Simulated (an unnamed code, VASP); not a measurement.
Two plane-wave programs on Ge

```
CELL_PARAMETERS angstrom
1.38261 -2.51950 0.00000
1.38261 2.51950 0.00000
0.00000 0.00000 2.56345
ATOMIC_POSITIONS crystal
Ge 0.50000 0.50000 0.00000
```

Change from the starting cell: strain -0.0300 x Voigt [0, 0, 1, 0, 0, 0], atoms carried along.

Alike in both runs: task single point; functional PBEsol; k mesh 24 × 24 × 22; occupations gaussian, width 0.15 eV; no spin polarisation.

```csv
,VASP,unnamed code
version,VASP 6.6.1,unnamed code
potentials or method,"VASP PAW PBE potentials, release 64 (Ge_d)","scalar-relativistic, plane waves, PAW"
plane-wave cutoff (eV),520,420
valence electrons in the cell,14,14
```

```csv
,VASP,unnamed code,unnamed code less VASP
gap on the k mesh at the Fermi level (eV),none,none,-
pressure (GPa),2.5,2.6,+0.15
"traceless stress, the component that is largest in VASP (GPa)",4.27,4.32,+0.059
```

VASP's potentials were made for PBE, not for PBEsol. A gap of «none» marks a metal or a gap that the smearing closes. With one functional, cell and mesh, what is left measures potentials, basis and numerics.

Time and hardware:

|  | VASP | unnamed code |
| --- | --- | --- |
| wall time | not given | 17 s |
| run on | 1 core | 1 thread |
| processor | Intel Xeon Platinum 8259CL (Skylake/Cascade Lake) | Arm Neoverse V2 |
| launch command | `mpirun -np 1 vasp_std > vasp.out` | `dft run input.yaml --threads 1 --pin off --max-ram 2560MiB --backend cpu --events-out ev --progress --plain --runs-dir out` |

Each time is that of a single run on a host shared with other jobs, which can slow it. A run may also have computed things that aren't shown. The unnamed code was a development build. These times show the scale of the cost.
